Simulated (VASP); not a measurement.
Write the native input for VASP 6.6.1 that does the following.

```yaml
Task: single point
Functional: PBE
Dispersion: D3(BJ)
Potentials_or_basis: VASP PAW PBE potentials, release 64 (Zr_sv, Se)
Cutoff: 400 eV
k_mesh: 9 × 9 × 1
Occupations: gaussian, width 0.02 eV
Spin: no spin polarisation
Dipole_correction: yes
Further_INCAR_settings: ALGO = Normal; EDIFF = 1e-06; NBANDS = 19; NELMDL = -8
```

The structure of ZrSe2 lies in POSCAR:

```
ZrSe2
1.0
    3.5176544285      0.0000000000      0.0000000000
   -1.7588272142      3.0463780968      0.0000000000
    0.0000000000      0.0000000000     32.0000000000
Zr Se
1 2
Direct
    0.0000000000      0.0000000000      0.5000000000
    0.3333333333      0.6666666667      0.5542143846
    0.3333333333      0.6666666667      0.4457856154
```

This cell differs from its parent crystal: biaxial strain -0.040, then relaxed in part.

One way to write it, as run:

INCAR

```
SYSTEM = ZrSe2
PREC = Accurate
ENCUT = 400
EDIFF = 1E-6
ISMEAR = 0
SIGMA = 0.02
LREAL = .FALSE.
LASPH = .TRUE.
NELM = 120
ALGO = Normal
ISIF = 2
LWAVE = .FALSE.
LCHARG = .TRUE.
LDIPOL = .TRUE.
IDIPOL = 3
DIPOL = 0.5 0.5 0.500
GGA = PE
IVDW = 12
LELF = .TRUE.
LVHAR = .TRUE.
LVACPOTAV = .TRUE.
NBANDS = 19
GGA_COMPAT = .FALSE.
NELMDL = -8
```

KPOINTS

```
Automatic mesh
0
G
  9 9 1
  0 0 0
```

Potentials or basis: VASP PAW PBE potentials, release 64 (Zr_sv, Se).

Command:

```sh
$ cat potpaw_PBE.64/Zr_sv/POTCAR potpaw_PBE.64/Se/POTCAR > POTCAR
$ mpirun -np 1 vasp_std > vasp.out
```

It gave:

```json
{
  "Largest force": "0.025 eV/Å",
  "Band gap on the k mesh": "0.58 eV, indirect (least direct gap 0.75 eV)",
  "Dispersion energy per atom": "-0.302 eV"
}
```

Caveat: the cell differs from its parent crystal (biaxial strain -0.040, then relaxed in part).

Wall time 49 s on 1 thread of Intel(R) Xeon(R) 6975P-C (Granite Rapids), on a shared host, peak memory 0.36 GiB.
